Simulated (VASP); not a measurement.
A run of VASP 6.6.1:

The input INCAR:

```
PREC = Accurate
ENCUT = 520
EDIFF = 1E-6
ISMEAR = -1
SIGMA = 0.05
LREAL = Auto
LASPH = True
NELM = 120
ALGO = Normal
ISIF = 2
LWAVE = False
LCHARG = True
GGA = PE
LELF = True
LVHAR = True
NBANDS = 80
GGA_COMPAT = False
NELMDL = -8
```

Contents of KPOINTS:

```
regular mesh
0
Gamma
  1 1 1
```

The input POSCAR:

```
Si20BH10F3
1.0
    7.6791800000      0.0000000000      0.0000000000
    0.0000000000      7.6791800000      0.0000000000
    0.0000000000      0.0000000000     21.2543620000
H Si B F
10 20 1 3
Direct
    0.4093926695      0.0000000000      0.0470491657
    0.0906086327      0.0000000000      0.0470491657
    0.9093939718      0.0000000000      0.0470491657
    0.5906099349      0.0000000000      0.0470491657
    0.4093926695      0.5000013022      0.0470491657
    0.0906086327      0.5000013022      0.0470491657
    0.9093939718      0.5000013022      0.0470491657
    0.5906099349      0.5000013022      0.0470491657
    0.2494927844      0.4569107639      0.3976219093
    0.7503535534      0.4858721895      0.3962763032
    0.2500006511      0.0000000000      0.0877702186
    0.7500019533      0.0000000000      0.0877702186
    0.2500006511      0.5000013022      0.0877702186
    0.7500019533      0.5000013022      0.0877702186
    0.2488546954      0.2513810068      0.1468451511
    0.7487127532      0.2472138952      0.1492822979
    0.2502090067      0.7457567084      0.1569889513
    0.7501321756      0.7452488417      0.1556762795
    0.0014715113      0.2445573616      0.2053413789
    0.4961597462      0.2445834060      0.2055154608
   -0.0006511112      0.7466552418      0.2202653742
    0.5012123690      0.7466031529      0.2203077185
   -0.0135691571      0.0057818673      0.2791756346
    0.5178287265      0.0051698228      0.2796367165
   -0.0052219117      0.4896877010      0.2715677845
    0.5052753028      0.4898309455      0.2716995222
    0.2521232736      0.0961561000      0.3084449206
    0.7521896869      0.0749949864      0.3447715815
    0.2501829622      0.4149531591      0.3283420128
    0.7501842645      0.3965006680      0.3332680605
    0.9204107730      0.8740646788      0.5110386282
    0.8350370743      0.7229547947      0.5040094829
    1.0931896374      0.8752497011      0.5013512050
    0.8324196073      1.0241197628      0.5057173676
```

Potentials or basis: VASP PAW PBE potentials, release 64 (H, Si, B, F).

The run is started by

```console
$ cat potpaw_PBE.64/H/POTCAR potpaw_PBE.64/Si/POTCAR potpaw_PBE.64/B/POTCAR potpaw_PBE.64/F/POTCAR > POTCAR
$ mpirun -np 1 vasp_gam > vasp.out
```

Hardware: 1 thread of Intel(R) Xeon(R) Processor (Emerald Rapids), on a shared host.

Task: Estimate the wall time of this run.

Result: Wall time 5.8 min on 1 thread of Intel(R) Xeon(R) Processor (Emerald Rapids) (shared host), peak memory 0.97 GiB. Counts: scf iterations 28, k points 1.
